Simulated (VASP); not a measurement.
A run of VASP 6.6.1:

Contents of INCAR:

```
PREC     = Accurate       # precision mode
ENCUT    = 520            # plane-wave cutoff, eV
EDIFF    = 1E-6           # SCF threshold, eV
ISMEAR   = 0              # smearing method
SIGMA    = 0.05           # smearing width, eV
LREAL    = False          # projectors in reciprocal space
LASPH    = True           # aspherical terms in the spheres
NELM     = 80             # most SCF steps
ALGO     = Normal         # electronic algorithm
ISIF     = 2              # what is computed and relaxed
LWAVE    = False          # write WAVECAR
LCHARG   = False          # write CHGCAR
LDIPOL   = True         
IDIPOL   = 3            
DIPOL    = 0.5 0.5 0.388
GGA      = PE             # functional
IVDW     = 12             # dispersion correction
NBANDS   = 18             # bands
```

File KPOINTS:

```
regular mesh
0
Gamma
  9 9 1
```

POSCAR

```
Sb
1.0
    4.0686848921      0.0000000000      0.0000000000
   -2.0343424461      3.5235844766      0.0000000000
    0.0000000000      0.0000000000     20.8000277116
Sb
4
Direct
    0.3333333333      0.6666666667      0.2956733491
    0.6666666667      0.3333333333      0.2163458656
    0.8888888889      1.2222222222      0.5600967399
    0.5555555556      1.5555555556      0.4807692564
```

Potentials or basis: VASP PAW PBE potentials, release 64 (Sb).

Launch:

```console
$ cat potpaw_PBE.64/Sb/POTCAR > POTCAR
$ mpirun -np 1 vasp_std > vasp.out
```

Hardware: 1 thread of Intel(R) Xeon(R) Platinum 8488C (Sapphire Rapids) (shared host).

Question: How long does it take, and how much memory?

Answer: Run time: 5.5 min on 1 thread of Intel(R) Xeon(R) Platinum 8488C (Sapphire Rapids) (shared host), peak memory 0.44 GiB. Counts: scf iterations 19, k points 41.
